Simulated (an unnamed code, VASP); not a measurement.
## One calculation of CsBr, two programs

The input INCAR:

```
SYSTEM = CsBr
PREC = Accurate
ENCUT = 500
EDIFF = 1E-6
ISMEAR = 0
SIGMA = 0.01
LREAL = .False.
LASPH = .True.
NELM = 120
ALGO = Normal
ISIF = 2
LWAVE = .False.
LCHARG = .False.
GGA = PE
NBANDS = 15
GGA_COMPAT = .False.
```

File KPOINTS:

```
regular mesh
0
Gamma
  4 4 4
  0 0 0
```

File POSCAR:

```
CsBr
1.0
    0.0000000000      4.0917654322      4.0917654322
    4.0917654322      0.0000000000      4.0917654322
    4.0917654322      4.0917654322      0.0000000000
Cs Br
1 1
Direct
    0.0000000000      0.0000000000      0.0000000000
    0.2500000000      0.2500000000      0.2500000000
```

Input for the unnamed code:

```yaml
crystal:
  lattice:
    - [0.0, 4.0917654322, 4.0917654322]
    - [4.0917654322, 0.0, 4.0917654322]
    - [4.0917654322, 4.0917654322, 0.0]
  atoms:
    - { symbol: Cs, position: [0.0, 0.0, 0.0] }
    - { symbol: Br, position: [0.25, 0.25, 0.25] }
kpoints:
  mp_grid: { grid: [4, 4, 4] }
hamiltonian:
  xc: pbe
scf:
  occupations: { method: fixed }
  n_extra_bands: 4
output:
  forces: true
  stress: true
  eigenvalues: true
```

Alike in both runs: task single point; functional PBE; k mesh 4 × 4 × 4; no spin polarisation.

```csv
,VASP,unnamed code
version,VASP 6.6.1,unnamed code
potentials or method,"VASP PAW PBE potentials, release 64 (Cs_sv, Br)","plane waves, PAW"
plane-wave cutoff (eV),500,420
occupations,"gaussian, width 0.01 eV",fixed
valence electrons in the cell,16,16
```

```tsv
	VASP	unnamed code	unnamed code less VASP
gap on the k mesh at the Fermi level (eV)	3.97	3.97	+0.002
pressure (GPa)	0.0	0.0	-0.01
```

Neither program's run includes spin-orbit coupling.

Time and hardware:

- unnamed code: 1 s of wall time on 4 threads of an Intel Xeon Platinum 8259CL (Skylake/Cascade Lake), started by `dft run input.yaml --threads 4 --pin off --max-ram 3686MiB --backend cpu --events-out ev --progress --plain --runs-dir out`.

Each run was timed once on a shared host, so it is rough. A time includes anything else that the run computed. The unnamed code was a development build.
